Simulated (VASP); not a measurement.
# Li in VASP: single point with PBE

Aim: the single point of Li with PBE.

Program: VASP 6.6.1. These are calculated values, not measurements. Logs are shortened: lines on timing, memory, paths and dates and some standing lists are left out, and cuts for length are marked.

## Step 1: The cell of the first run

The cell holds a sublattice, 1 atom: a = 5.664 Å, b = 5.664 Å, c = 5.664 Å, α = 60.00°, β = 60.00°, γ = 60.00°.

## Step 2: Single point, PBE

INCAR

```
ALGO = Normal
EDIFF = 1E-6
ENCUT = 650
GGA = PE
GGA_COMPAT = False
ISIF = 2
ISMEAR = 0
LASPH = True
LCHARG = False
LREAL = False
LWAVE = False
NBANDS = 8
NELM = 120
PREC = Accurate
SIGMA = 0.1
```

KPOINTS

```
k-points
0
Gamma
  6 6 6
```

POSCAR

```
Li
1.0
    0.0000000000      4.0048140000      4.0048140000
    4.0048140000      0.0000000000      4.0048140000
    4.0048140000      4.0048140000      0.0000000000
Li
1
Direct
    0.5000000000      0.5000000000      0.5000000000
```

Potentials or basis: VASP PAW PBE potentials, release 64 (Li_sv).

Started as:

```console
$ cat potpaw_PBE.64/Li_sv/POTCAR > POTCAR
$ mpirun -np 1 vasp_std > vasp.out
```

OUTCAR:

```text
EDIFF = 1E-6
   ENCUT = 650
   GGA = PE
   ISIF = 2
   ISMEAR = 0
   LASPH = True
   LREAL = False
   NELM = 120
   PREC = Accurate

 ion  position               nearest neighbor table
   1  0.500  0.500  0.500-

  LATTYP: Found a face centered cubic cell.
 ALAT       =     8.0096280000

  Lattice vectors:

 A1 = (   0.0000000000,   4.0048140000,   4.0048140000)
 A2 = (   4.0048140000,   0.0000000000,   4.0048140000)
 A3 = (   4.0048140000,   4.0048140000,   0.0000000000)

Analysis of symmetry for initial positions (statically):
=====================================================================
 Subroutine PRICEL returns:
 Original cell was already a primitive cell.

 Routine SETGRP: Setting up the symmetry group for a
 face centered cubic supercell.

 Subroutine GETGRP returns: Found 48 space group operations
 (whereof 48 operations were pure point group operations)
 out of a pool of 48 trial point group operations.

The static configuration has the point symmetry O_h .

Analysis of symmetry for dynamics (positions and initial velocities):
=====================================================================
 Subroutine PRICEL returns:
 Original cell was already a primitive cell.

 Routine SETGRP: Setting up the symmetry group for a
 face centered cubic supercell.

 Subroutine GETGRP returns: Found 48 space group operations
 (whereof 48 operations were pure point group operations)
 out of a pool of 48 trial point group operations.

The dynamic configuration has the point symmetry O_h .

 Subroutine INISYM returns: Found 48 space group operations
 (whereof 48 operations are pure point group operations),
 and found     1 'primitive' translations

----------------------------------------------------------------------------------------

                                     Primitive cell

  volume of cell :     128.4627

  direct lattice vectors                    reciprocal lattice vectors
     0.000000000  4.004814000  4.004814000    -0.124849743  0.124849743  0.124849743
     4.004814000  0.000000000  4.004814000     0.124849743 -0.124849743  0.124849743
     4.004814000  4.004814000  0.000000000     0.124849743  0.124849743 -0.124849743

  length of vectors
     5.663662274  5.663662274  5.663662274     0.216246099  0.216246099  0.216246099

  position of ions in fractional coordinates (direct lattice)
     0.500000000  0.500000000  0.500000000

  ion indices of the primitive-cell ions
   primitive index   ion index
                 1           1

----------------------------------------------------------------------------------------

 KPOINTS: k-points

Automatic generation of k-mesh.
 Grid dimensions read from file:
 generate k-points for:    6    6    6

 Generating k-lattice:

  Cartesian coordinates                     Fractional coordinates (reciprocal lattice)
    -0.020808291  0.020808291  0.020808291     0.166666667  0.000000000  0.000000000
     0.020808291 -0.020808291  0.020808291     0.000000000  0.166666667  0.000000000
     0.020808291  0.020808291 -0.020808291     0.000000000  0.000000000  0.166666667

  Length of vectors
     0.036041016  0.036041016  0.036041016

  Shift w.r.t. Gamma in fractional coordinates (k-lattice)
     0.000000000  0.000000000  0.000000000

 Subroutine IBZKPT returns following result:
 ===========================================

 Found     16 irreducible k-points:

 Following reciprocal coordinates:
            Coordinates               Weight
  0.000000  0.000000  0.000000      1.000000
  0.166667  0.000000  0.000000      8.000000
  0.333333  0.000000  0.000000      8.000000
  0.500000  0.000000  0.000000      4.000000
  0.166667  0.166667  0.000000      6.000000
  0.333333  0.166667  0.000000     24.000000
[... 8 lines left out ...]
 -0.333333  0.333333  0.166667     24.000000
 -0.333333  0.500000  0.166667     12.000000
   k-points           NKPTS =     16   k-points in BZ     NKDIM =     16   number of bands    NBANDS=      8
   number of dos      NEDOS =    301   number of ions     NIONS =      1
   total plane-waves  NPLWV = 110592
   dimension x,y,z NGX =    48 NGY =   48 NGZ =   48
   dimension x,y,z NGXF=    96 NGYF=   96 NGZF=   96
   ions per type =               1
   NGX,Y,Z   is equivalent  to a cutoff of  14.09, 14.09, 14.09 a.u.
   NGXF,Y,Z  is equivalent  to a cutoff of  28.18, 28.18, 28.18 a.u.
 SYSTEM =  unknown system
   PREC   = accura    normal or accurate (medium, high low for compatibility)
   ISTART =      0    job   : 0-new  1-cont  2-samecut
   ICHARG =      2    charge: 1-file 2-atom 10-const
   ISPIN  =      1    spin polarized calculation?
   LNONCOLLINEAR =      F non collinear calculations
   LSORBIT =      F    spin-orbit coupling
   LASPH  =      T    aspherical Exc in radial PAW
   ENCUT  =  650.0 eV  47.77 Ry    6.91 a.u.  11.77 11.77 11.77*2*pi/ulx,y,z
   NELM   =    120;   NELMIN=  2; NELMDL= -5     # of ELM steps
   EDIFF  = 0.1E-05   stopping-criterion for ELM
   LREAL  =      F    real-space projection
[... 7 lines left out ...]
   TEBEG  =    0.0;   TEEND  =   0.0 temperature during run
   PSTRESS=    0.0 pullay stress
   NELECT =       3.0000    total number of electrons
   NUPDOWN=      -1.0000    fix difference up-down
   EMIN   =  10.00;   EMAX   =-10.00  energy-range for DOS
   EFERMI =   0.00;   METHOD = LEGACY
   ISMEAR =     0;   SIGMA  =   0.10  broadening in eV -4-tet -1-fermi 0-gaus
   EFERMI_NEDOS =   21; number of points for ismear=-14 and -15
   IALGO  =     38    algorithm
   IMIX   =      4    mixing-type and parameters
     AMIX     =   0.40;   BMIX     =  1.00
     AMIX_MAG =   1.60;   BMIX_MAG =  1.00
  volume/ion in A,a.u.               =     128.46       866.91
  Fermi-wavevector in a.u.,A,eV,Ry     =   0.467939  0.884277  2.979230  0.218967
  Thomas-Fermi vector in A             =   1.458642
   LORBIT       =      0    0 simple, 1 ext, 2 COOP (PROOUT), +10 PAW based schemes
   GGA     = PE    functional components
   LHFCALC =     F    Hartree Fock is set to
   AEXX    =    0.0000 exact exchange contribution
   IVDW    =     0    specifies the selected vdW correction
   LEPSILON=     F    determine dielectric tensor
   LRPA    =     F    only Hartree local field effects (RPA)
 non-spin polarized calculation
 Gauss-broadening in eV      SIGMA  =   0.10
  energy-cutoff  :      650.00
  volume of cell :      128.46
 maximum number of plane-waves:      4909
   NGX = 23   NGY = 23   NGZ = 23

 number of electron       2.9999996 magnetization

 Free energy of the ion-electron system (eV)
  ---------------------------------------------------
  ext. energy  EPLUGINS =         0.00000000
  ---------------------------------------------------
  free energy    TOTEN  =        -0.57922360 eV

  energy without entropy =       -0.57257501  energy(sigma->0) =       -0.57589930

 E-fermi :  -2.0008     XC(G=0):  -3.7255

 val. band max:       -2.0623586529   @ k =   0.5000   0.3333   0.1667
 cond. band min:      -1.8610816303   @ k =   0.5000   0.1667   0.0000
 fundamental gap:      0.2012770226
 Fermi energy:        -2.0008007231

 k-point     1 :       0.0000    0.0000    0.0000
  band No.  band energies     occupation
      1     -51.3848      2.00000
      2      -3.2193      2.00000
      3       1.7582      0.00000
      4       1.7582      0.00000
      5       1.7582      0.00000
      6       3.9594      0.00000
      7       4.0495      0.00000
      8       4.0495      0.00000

 k-point     2 :       0.1667    0.0000    0.0000
  band No.  band energies     occupation
      1     -51.3847      2.00000
      2      -3.0425      2.00000
      3       0.9395      0.00000
      4       1.6402      0.00000
      5       1.6403      0.00000
      6       3.4372      0.00000
      7       4.2469      0.00000
      8       4.2469      0.00000

 k-point     3 :       0.3333    0.0000    0.0000
  band No.  band energies     occupation
      1     -51.3846      2.00000
      2      -2.5192      2.00000
      3      -0.4115      0.00000
      4       1.4684      0.00000
      5       1.4684      0.00000
      6       3.1791      0.00000
      7       3.8893      0.00000
      8       3.8893      0.00000

 k-point     4 :       0.5000    0.0000    0.0000
  band No.  band energies     occupation
      1     -51.3847      2.00000
      2      -1.8326      0.01734
      3      -1.4083      0.00000
      4       1.4029      0.00000
      5       1.4029      0.00000
      6       3.1367      0.00000
      7       3.6588      0.00000
      8       3.6588      0.00000

 k-point     5 :       0.1667    0.1667    0.0000
  band No.  band energies     occupation
      1     -51.3847      2.00000
      2      -2.9837      2.00000
      3       1.2754      0.00000
      4       1.3277      0.00000
      5       1.3278      0.00000
      6       2.9875      0.00000
      7       3.5426      0.00000
      8       4.7104      0.00000
[... 89 lines left out ...]
 k-point    14 :       0.5000    0.3333    0.1667
  band No.  band energies     occupation
      1     -51.3847      2.00000
      2      -2.0624      1.61601
      3      -0.1370      0.00000
      4       0.0886      0.00000
      5       0.7736      0.00000
      6       2.8658      0.00000
      7       3.3291      0.00000
      8       4.2666      0.00000

 k-point    15 :      -0.3333    0.3333    0.1667
  band No.  band energies     occupation
      1     -51.3847      2.00000
      2      -1.4174      0.00000
      3      -0.9415      0.00000
      4      -0.0100      0.00000
      5       0.4677      0.00000
      6       2.8791      0.00000
      7       3.7789      0.00000
      8       4.4824      0.00000

 k-point    16 :      -0.3333    0.5000    0.1667
  band No.  band energies     occupation
      1     -51.3847      2.00000
      2      -1.1384      0.00000
      3      -0.8318      0.00000
      4      -0.1408      0.00000
      5       0.0364      0.00000
      6       2.6501      0.00000
      7       3.1271      0.00000
      8       5.0347      0.00000

------------------------ aborting loop because EDIFF is reached ----------------------------------------

  FORCE on cell =-STRESS in cart. coord.  units (eV):
  Direction    XX          YY          ZZ          XY          YZ          ZX
  --------------------------------------------------------------------------------------
  -------------------------------------------------------------------------------------
  Total       -0.8164683     -0.8164683     -0.8164683      0.0000000      0.0000000      0.0000000
  in kB      -10.1829321    -10.1829321    -10.1829321      0.0000000      0.0000000      0.0000000
  external PRESSURE =     -10.1829321 kB  Pullay stress =       0.0000000 kB

 VOLUME and BASIS-vectors are now :
 -----------------------------------------------------------------------------
  energy-cutoff  :      650.00
  volume of cell :      128.46
      direct lattice vectors                 reciprocal lattice vectors
     0.000000000  4.004814000  4.004814000    -0.124849743  0.124849743  0.124849743
     4.004814000  0.000000000  4.004814000     0.124849743 -0.124849743  0.124849743
     4.004814000  4.004814000  0.000000000     0.124849743  0.124849743 -0.124849743

 POSITION                                       TOTAL-FORCE (eV/Angst)
 -----------------------------------------------------------------------------------
      4.00481      4.00481      4.00481         0.000000     -0.000000     -0.000000
 -----------------------------------------------------------------------------------
    total drift:                               -0.000000     -0.000000     -0.000000

  FREE ENERGIE OF THE ION-ELECTRON SYSTEM (eV)
  ---------------------------------------------------
  free  energy   TOTEN  =        -0.5792235999 eV

  energy  without entropy=       -0.5725750099  energy(sigma->0) =       -0.57589930
```

It took 29 s on 1 thread of Intel Xeon 8259CL, shared host; peak memory 0.29 GiB.

What came out:

- Free energy: -0.5792 eV
- Pressure: -1.0 GPa
- Band gap on the k mesh: zero (an odd number of electrons rules out a gap without spin polarisation)

The gap in the log of VASP goes by the Fermi energy; the results here count the filled bands.